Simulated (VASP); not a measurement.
A run of VASP 6.6.1 is set up as follows.

File INCAR:

```
PREC = Accurate ; ENCUT = 400
EDIFF = 1E-6 ; ISMEAR = 0
SIGMA = 0.04 ; LREAL = False
LASPH = True ; NELM = 120
ALGO = Normal ; ISIF = 2
LWAVE = False ; LCHARG = False
LDIPOL = True ; IDIPOL = 3
DIPOL = 0.5 0.5 0.384 ; GGA = PE
IVDW = 13 ; NBANDS = 18
GGA_COMPAT = False ; NELMDL = -8
```

KPOINTS

```
regular mesh
0
Gamma
  12 12 1
```

File POSCAR:

```
HfS2
1.0
    3.5821244920      0.0000000000      0.0000000000
   -1.7910622460      3.1022108095      0.0000000000
    0.0000000000      0.0000000000     23.5400000000
S Hf
2 1
Direct
    0.3333333333      0.6666666667      0.3217246270
    0.6666666667      0.3333333333      0.4465801820
    0.0000000000      0.0000000000      0.3841879438
```

Potentials or basis: VASP PAW PBE potentials, release 64 (S, Hf_pv).

Run with:

```console
$ cat potpaw_PBE.64/S/POTCAR potpaw_PBE.64/Hf_pv/POTCAR > POTCAR
$ mpirun -np 1 vasp_std > vasp.out
```

(1) What does it give for the dispersion energy per atom?

(2) What does it give for the band gap on the k mesh?

(3) What does it give for the largest force?

Results:

(1) -0.200 eV.

(2) 1.10 eV (least direct gap 2.06 eV).

(3) 0.067 eV/Å.

Caveat: spin-orbit coupling is left out, which moves the levels of the heavy elements.

The PBE+D4 single point behind this (3 atoms in its input) took 2.5 min of wall time on one MPI rank of Intel Xeon 8481C. The host was shared with other jobs, which can slow a run.
